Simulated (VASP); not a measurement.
A run of VASP 6.6.1 is set up as follows.

INCAR

```
ALGO = Normal
EDIFF = 1E-6
ENCUT = 500
GGA = PS
GGA_COMPAT = F
ISIF = 2
ISMEAR = 0
ISPIN = 2
LASPH = T
LCHARG = T
LDAU = T
LDAUJ = 0 0
LDAUL = 2 -1
LDAUPRINT = 1
LDAUTYPE = 2
LDAUU = 3 0
LELF = T
LMAXMIX = 4
LORBIT = 11
LREAL = F
LVHAR = T
LWAVE = F
MAGMOM = 0.5 0 0
NBANDS = 24
NELM = 200
PREC = Accurate
SIGMA = 0.05
```

KPOINTS

```
k-points
0
Gamma
  5 5 5
```

The input POSCAR:

```
TcSe2
1.0
    0.0000000000      3.1457489900      3.1457489900
    3.1457489900      0.0000000000      3.1457489900
    3.1457489900      3.1457489900      0.0000000000
Tc Se
1 2
Direct
    0.0000000000      0.0000000000      0.0000000000
    0.2500000000      0.2500000000      0.2500000000
    0.7500000000      0.7500000000      0.7500000000
```

Potentials or basis: VASP PAW PBE potentials, release 64 (Tc_pv, Se).

The run is started by

```sh
$ cat potpaw_PBE.64/Tc_pv/POTCAR potpaw_PBE.64/Se/POTCAR > POTCAR
$ mpirun -np 1 vasp_std > vasp.out
```

Problem. Estimate the pressure.

Solution. -12.2 GPa.

Problem. What does it give for the site moments?

Solution. Tc +0.80; Se -0.01 μB.

Problem. Estimate the net moment.

Solution. 0.81 μB per cell.

Eigenvalues of the final occupation matrices:
```csv
site,spin,trace,eigenvalues
site 1 d,1,2.91,0.42 0.42 0.42 0.83 0.83
site 1 d,2,2.15,0.39 0.39 0.39 0.50 0.50
```

Caveat: the cell stands under tension; the PAW data sets were made with another functional, which shifts forces and pressure a little.

Run time: the PBEsol+U single point behind this (3 atoms in its input) took 34 s of wall time on one MPI rank of Intel Xeon 8481C. The host was shared, so the time is rough.
